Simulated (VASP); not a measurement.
# Rh: relaxation of cell and atoms with PBE

The system is Rh.

```xyz
1
Lattice="-1.5358 1.5358 1.5358 1.5358 -1.5358 1.5358 1.5358 1.5358 -1.5358" Properties=species:S:1:pos:R:3 pbc="T T T"
Rh    0.0000    0.0000    0.0000
```

This isn't the form of Rh at room conditions, which is fcc.

| Item | Value |
| --- | --- |
| Program | VASP 6.6.1 |
| Task | relaxation of cell and atoms |
| Functional | PBE |
| Potentials or basis | VASP PAW PBE potentials, release 64 (Rh_pv) |
| Cutoff | 500 eV |
| k mesh | 19 × 19 × 19 |
| Occupations | fermi-dirac, width 0.05 eV |
| Spin | non-collinear spin, zero start, spin-orbit coupling |
| Starting moments | [[0.0, 0.0, 0.0]] μB |
| Dipole correction | no |
| Further INCAR settings | ALGO = Normal; EDIFF = 1e-07; IBRION = 2; EDIFFG = -0.005; NSW = 45; ISIF = 3 |

```
Relaxed volume                                        : 14.50 Å³/atom
Relaxed cell                                          : a = 2.661 Å, b = 2.661 Å, c = 2.661 Å, α = 109.47°, β = 109.47°, γ = 109.47°
Space group after relaxing (to 0.1 Å)                 : Im-3m (No. 229)
Energy gained by relaxing                             : 0.0 meV/atom
Ionic steps                                           : 3
Pressure after relaxing                               : 0.0 GPa
Net moment                                            : 0.00 μB per cell
Valence electrons inside the program's atomic spheres : Rh 13.72
```

Final structure:
```yaml
crystal:
  lattice:
    - [-1.53622, 1.53622, 1.53622]
    - [1.53622, -1.53622, 1.53622]
    - [1.53622, 1.53622, -1.53622]
  atoms:
    - { symbol: Rh, position: [0.00000, 0.00000, 0.00000] }
```

Moments on the atoms (μB; x, y, z):
```
Rh  0.00 0.00 0.00
```

Run time: 6.9 min on 1 thread of Oxide Virtual Turin-like Processor (shared host), peak memory 0.2 GiB.
